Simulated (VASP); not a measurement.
# B17N18 (a cell with a defect) in VASP: relaxation of the atoms with PBE

Aim: the relaxation of the atoms of B17N18 (a cell with a defect) with PBE.

All numbers are computed with VASP 6.6.1; they aren't measurements. Logs are shortened: lines on timing, memory, paths and dates and some standing lists are left out, and cuts for length are marked.

## 1. The cell of the first run

The cell holds a defect, 35 atoms: a = 7.465 Å, b = 7.465 Å, c = 6.495 Å, α = 90.00°, β = 90.00°, γ = 120.00°.

## 2. Relaxation of the atoms, PBE

INCAR

```
PREC = Accurate
ENCUT = 520
EDIFF = 1E-7
ISMEAR = -1
SIGMA = 0.01
LREAL = Auto
LASPH = T
NELM = 120
ALGO = Normal
ISIF = 2
LWAVE = F
LCHARG = F
GGA = PE
IBRION = 2
NSW = 90
EDIFFG = -0.02
NELECT = 144.0
GGA_COMPAT = F
NELMIN = 4
```

KPOINTS

```
Automatic mesh
0
Gamma
  1 1 1
  0.25 0.25 0.25
```

POSCAR

```
B17N18
1.0
    7.4650312800      0.0000000000      0.0000000000
   -3.7325156400      6.4649067300      0.0000000000
    0.0000000000      0.0000000000      6.4954828800
B N
17 18
Direct
    0.1111111100      0.2222222200      0.2500000000
    0.2222222200      0.1111111100      0.7500000000
    0.1111111100      0.5555555600      0.2500000000
    0.2222222200      0.4444444400      0.7500000000
    0.1111111100      0.8888888900      0.2500000000
    0.2222222200      0.7777777800      0.7500000000
    0.4444444400      0.2222222200      0.2500000000
    0.5555555600      0.1111111100      0.7500000000
    0.4444444400      0.5555555600      0.2500000000
    0.4444444400      0.8888888900      0.2500000000
    0.5555555600      0.7777777800      0.7500000000
    0.7777777800      0.2222222200      0.2500000000
    0.8888888900      0.1111111100      0.7500000000
    0.7777777800      0.5555555600      0.2500000000
    0.8888888900      0.4444444400      0.7500000000
    0.7777777800      0.8888888900      0.2500000000
    0.8888888900      0.7777777800      0.7500000000
    0.1111111100      0.2222222200      0.7500000000
    0.2222222200      0.1111111100      0.2500000000
    0.1111111100      0.5555555600      0.7500000000
    0.2222222200      0.4444444400      0.2500000000
    0.1111111100      0.8888888900      0.7500000000
    0.2222222200      0.7777777800      0.2500000000
    0.4444444400      0.2222222200      0.7500000000
    0.5555555600      0.1111111100      0.2500000000
    0.4444444400      0.5555555600      0.7500000000
    0.5555555600      0.4444444400      0.2500000000
    0.4444444400      0.8888888900      0.7500000000
    0.5555555600      0.7777777800      0.2500000000
    0.7777777800      0.2222222200      0.7500000000
    0.8888888900      0.1111111100      0.2500000000
    0.7777777800      0.5555555600      0.7500000000
    0.8888888900      0.4444444400      0.2500000000
    0.7777777800      0.8888888900      0.7500000000
    0.8888888900      0.7777777800      0.2500000000
```

Potentials or basis: VASP PAW PBE potentials, release 64 (B, N).

Launch:

```
$ cat potpaw_PBE.64/B/POTCAR potpaw_PBE.64/N/POTCAR > POTCAR
$ mpirun -np 1 vasp_std > vasp.out
```

OUTCAR:

```text
PREC = Accurate
   ENCUT = 520
   EDIFF = 1E-7
   ISMEAR = -1
   LREAL = Auto
   LASPH = T
   NELM = 120
   ISIF = 2
   GGA = PE
   IBRION = 2
   NSW = 90
   EDIFFG = -0.02
   NELECT = 144.0
   NELMIN = 4

 ion  position               nearest neighbor table
   1  0.111  0.222  0.250-  19 1.44  31 1.44  21 1.44
   2  0.222  0.111  0.750-  18 1.44  24 1.44  22 1.44
   3  0.111  0.556  0.250-  33 1.44  23 1.44  21 1.44
   4  0.222  0.444  0.750-  26 1.44  18 1.44  20 1.44
   5  0.111  0.889  0.250-  23 1.44  35 1.44  19 1.44
   6  0.222  0.778  0.750-  22 1.44  28 1.44  20 1.44
[... 15 lines left out ...]
  22  0.111  0.889  0.750-   6 1.44  17 1.44   2 1.44
  23  0.222  0.778  0.250-   5 1.44  10 1.44   3 1.44
  24  0.444  0.222  0.750-   2 1.44   8 1.44
  25  0.556  0.111  0.250-  12 1.44  10 1.44   7 1.44
  26  0.444  0.556  0.750-   4 1.44  11 1.44
  27  0.556  0.444  0.250-  14 1.44   7 1.44   9 1.44
  28  0.444  0.889  0.750-   6 1.44   8 1.44  11 1.44
  29  0.556  0.778  0.250-  16 1.44   9 1.44  10 1.44
  30  0.778  0.222  0.750-  13 1.44   8 1.44  15 1.44
  31  0.889  0.111  0.250-  12 1.44   1 1.44  16 1.44
  32  0.778  0.556  0.750-  17 1.44  15 1.44
  33  0.889  0.444  0.250-   3 1.44  12 1.44  14 1.44
  34  0.778  0.889  0.750-  17 1.44  11 1.44  13 1.44
  35  0.889  0.778  0.250-  16 1.44   5 1.44  14 1.44

  LATTYP: Found a hexagonal cell.
 ALAT       =     7.4650312800
 C/A-ratio  =     0.8701213212

  Lattice vectors:

 A1 = (   7.4650312800,   0.0000000000,   0.0000000000)
 A2 = (  -3.7325156400,   6.4649067300,   0.0000000000)
 A3 = (   0.0000000000,   0.0000000000,   6.4954828800)

Analysis of symmetry for initial positions (statically):
=====================================================================
 Subroutine PRICEL returns:
 Original cell was already a primitive cell.

 Routine SETGRP: Setting up the symmetry group for a
 hexagonal supercell.

 Subroutine GETGRP returns: Found 12 space group operations
 (whereof  2 operations were pure point group operations)
 out of a pool of 24 trial point group operations.

The static configuration has the point symmetry C_1h.
 The point group associated with its full space group is D_3h.

Analysis of symmetry for dynamics (positions and initial velocities):
=====================================================================
 Subroutine PRICEL returns:
 Original cell was already a primitive cell.

 Routine SETGRP: Setting up the symmetry group for a
 hexagonal supercell.

[... 169 lines left out ...]
  Fermi-wavevector in a.u.,A,eV,Ry     =   1.263166  2.387038 21.709310  1.595589
  Thomas-Fermi vector in A             =   2.396537
   LORBIT       =      0    0 simple, 1 ext, 2 COOP (PROOUT), +10 PAW based schemes
   GGA     = PE    functional components
   LHFCALC =     F    Hartree Fock is set to
   AEXX    =    0.0000 exact exchange contribution
   IVDW    =     0    specifies the selected vdW correction
   LEPSILON=     F    determine dielectric tensor
   LRPA    =     F    only Hartree local field effects (RPA)
 conjugate gradient relaxation of ions
 non-spin polarized calculation
  energy-cutoff  :      520.00
  volume of cell :      313.48
 maximum number of plane-waves:      8452
 NGX is ok and might be reduce to    56
   NGX = 27   NGY = 27   NGZ = 25

--------------------------------------- Ionic step        1  -------------------------------------------

 number of electron     144.0000001 magnetization

 Free energy of the ion-electron system (eV)
  ---------------------------------------------------
  ext. energy  EPLUGINS =         0.00000000
  ---------------------------------------------------
  free energy    TOTEN  =      -286.83332335 eV

  energy without entropy =     -286.83332192  energy(sigma->0) =     -286.83332264

------------------------ aborting loop because EDIFF is reached ----------------------------------------

  FORCE on cell =-STRESS in cart. coord.  units (eV):
  Direction    XX          YY          ZZ          XY          YZ          ZX
  --------------------------------------------------------------------------------------
  -------------------------------------------------------------------------------------
  Total       48.8091221     48.8091221     25.5576478      0.0000000      0.0000000      0.0000000
  in kB      249.4630573    249.4630574    130.6249466      0.0000000      0.0000000      0.0000000
  external PRESSURE =     209.8503538 kB  Pullay stress =       0.0000000 kB
[... 188 lines left out ...]
  FREE ENERGIE OF THE ION-ELECTRON SYSTEM (eV)
  ---------------------------------------------------
  free  energy   TOTEN  =      -287.5598375432 eV

  energy  without entropy=     -287.5598375424  energy(sigma->0) =     -287.55983754

[... ionic steps 4 to 9 ...]

--------------------------------------- Ionic step       10  -------------------------------------------

 number of electron     143.9999996 magnetization

------------------------ aborting loop because EDIFF is reached ----------------------------------------
[... 133 lines left out ...]
--------------------------------------- Ionic step       12  -------------------------------------------

 number of electron     143.9999996 magnetization

 Free energy of the ion-electron system (eV)
  ---------------------------------------------------
  ext. energy  EPLUGINS =         0.00000000
  ---------------------------------------------------
  free energy    TOTEN  =      -287.59365326 eV

  energy without entropy =     -287.59365326  energy(sigma->0) =     -287.59365326

 E-fermi :   5.8624     XC(G=0): -10.2981

 val. band max:        5.6551931717   @ k =   0.2500   0.2500   0.2500
 cond. band min:       6.0692049323   @ k =   0.2500   0.2500   0.2500
 fundamental gap:      0.4140117606
 Fermi energy:         5.8623983235

 k-point     1 :       0.2500    0.2500    0.2500
  band No.  band energies     occupation
      1     -16.4126      2.00000
      2     -15.9219      2.00000
      3     -15.8508      2.00000
      4     -14.5186      2.00000
      5     -14.4852      2.00000
      6     -13.9272      2.00000
[... 76 lines left out ...]
     83       9.2766      0.00000
     84       9.5596      0.00000
 [bands above 84 left out]

------------------------ aborting loop because EDIFF is reached ----------------------------------------

  FORCE on cell =-STRESS in cart. coord.  units (eV):
  Direction    XX          YY          ZZ          XY          YZ          ZX
  --------------------------------------------------------------------------------------
  -------------------------------------------------------------------------------------
  Total       53.1987422     53.1987422     24.7659108     -0.0000000     -0.0000000      0.0000000
  in kB      271.8983728    271.8983729    126.5783844     -0.0000000     -0.0000000      0.0000000
  external PRESSURE =     223.4583767 kB  Pullay stress =       0.0000000 kB
[... 50 lines left out ...]
  FREE ENERGIE OF THE ION-ELECTRON SYSTEM (eV)
  ---------------------------------------------------
  free  energy   TOTEN  =      -287.5936532587 eV

  energy  without entropy=     -287.5936532578  energy(sigma->0) =     -287.59365326

 reached required accuracy - stopping structural energy minimisation
```

CONTCAR:

```text
B17N18
   1.00000000000000
     7.4650312799999998    0.0000000000000000    0.0000000000000000
    -3.7325156399999999    6.4649067300000000    0.0000000000000000
     0.0000000000000000    0.0000000000000000    6.4954828800000000
  B               N
    17    18
Direct
     0.1115532306339157    0.2224432803169553    0.2500000000000000
     0.2296488103371827    0.1133999346647400    0.7500000000000000
     0.1109591067355229    0.5552515534710414    0.2500000000000000
     0.2296488103371828    0.4495822056724448    0.7500000000000000
     0.1109591067355229    0.8890408932644772    0.2500000000000000
     0.2222222199999990    0.7777777800000010    0.7500000000000000
[... 27 lines left out ...]
     0.7779757287171386    0.8892847874342724    0.7500000000000000
     0.8889019009940481    0.7779272990306574    0.2500000000000000

  0.00000000E+00  0.00000000E+00  0.00000000E+00
  0.00000000E+00  0.00000000E+00  0.00000000E+00
  0.00000000E+00  0.00000000E+00  0.00000000E+00
  0.00000000E+00  0.00000000E+00  0.00000000E+00
  0.00000000E+00  0.00000000E+00  0.00000000E+00
  0.00000000E+00  0.00000000E+00  0.00000000E+00
[... 27 lines left out ...]
  0.00000000E+00  0.00000000E+00  0.00000000E+00
  0.00000000E+00  0.00000000E+00  0.00000000E+00
```

It took 12 min on 1 thread of Oxide Virtual Turin-like, shared host; peak memory 0.38 GiB.

Results:

* Free energy: -287.5937 eV
* Energy gained by relaxing: 21.7 meV/atom
* Ionic steps: 12
* Largest force after relaxing: 0.015 eV/Å

Forces in eV/Å, atoms in the order of the input:
```
B   -0.002 -0.001  0.000
B   -0.002 -0.001  0.000
B    0.000 -0.002  0.000
B   -0.002 -0.002  0.000
B   -0.002  0.001  0.000
B    0.000  0.000  0.000
B    0.000  0.000  0.000
B    0.002 -0.001  0.000
B    0.000  0.000  0.000
B    0.002  0.001  0.000
B    0.001  0.002  0.000
B    0.002 -0.001  0.000
B    0.000  0.000  0.000
B    0.000  0.000  0.000
B    0.002 -0.002  0.000
B    0.000  0.002  0.000
B   -0.001  0.002  0.000
N   -0.004 -0.002  0.000
N    0.001 -0.003  0.000
N    0.000 -0.015  0.000
N   -0.002  0.003  0.000
N   -0.013  0.008  0.000
N    0.000  0.000  0.000
N    0.000 -0.008  0.000
N   -0.001 -0.003  0.000
N   -0.007  0.004  0.000
N    0.000  0.000  0.000
N    0.013  0.008  0.000
N   -0.003  0.000  0.000
N    0.004 -0.002  0.000
N    0.000  0.000  0.000
N    0.007  0.004  0.000
N    0.002  0.003  0.000
N    0.000  0.005  0.000
N    0.003  0.000  0.000
```

The path:
```
step  energy change (eV)  largest force (eV/Å)  pressure (GPa)
   1              0.0000                3.6293           20.99
   2              6.4644               15.0899           33.01
   3             -0.7265                1.0676           22.13
   4             -0.7272                0.9851           22.07
   5             -0.6897                1.2291           22.69
   6             -0.7581                0.1588           22.28
   7             -0.7567                0.1776           22.31
   8             -0.7599                0.0574           22.29
   9             -0.7603                0.0294           22.35
  10             -0.7603                0.0204           22.34
  11             -0.7603                0.0313           22.35
  12             -0.7603                0.0152           22.35
```

Final structure:
```
B N
1.0
     7.46503    0.00000    0.00000
    -3.73252    6.46491    0.00000
     0.00000    0.00000    6.49548
B N
17 18
Direct
  0.11155 0.22244 0.25000
  0.22965 0.11340 0.75000
  0.11096 0.55525 0.25000
  0.22965 0.44958 0.75000
  0.11096 0.88904 0.25000
  0.22222 0.77778 0.75000
  0.44503 0.22338 0.25000
  0.55042 0.11340 0.75000
  0.44503 0.55497 0.25000
  0.44475 0.88904 0.25000
  0.55042 0.77035 0.75000
  0.77756 0.22244 0.25000
  0.88889 0.11111 0.75000
  0.77662 0.55497 0.25000
  0.88660 0.44958 0.75000
  0.77756 0.88845 0.25000
  0.88660 0.77035 0.75000
  0.11072 0.22202 0.75000
  0.22207 0.11110 0.25000
  0.11102 0.55537 0.75000
  0.22207 0.44431 0.25000
  0.11102 0.88898 0.75000
  0.22222 0.77778 0.25000
  0.44099 0.21532 0.75000
  0.55569 0.11110 0.25000
  0.44099 0.55901 0.75000
  0.55556 0.44444 0.25000
  0.44463 0.88898 0.75000
  0.55569 0.77793 0.25000
  0.77798 0.22202 0.75000
  0.88889 0.11111 0.25000
  0.78468 0.55901 0.75000
  0.88890 0.44431 0.25000
  0.77798 0.88928 0.75000
  0.88890 0.77793 0.25000
```

Caveat: the k points lie up to 0.97 Å⁻¹ apart, too coarse for converged energies, forces and pressures; the cell carries a net charge on a neutralising background, which shifts energy and pressure; the cell is charged against a uniform background, so pressure and absolute levels hang on convention.
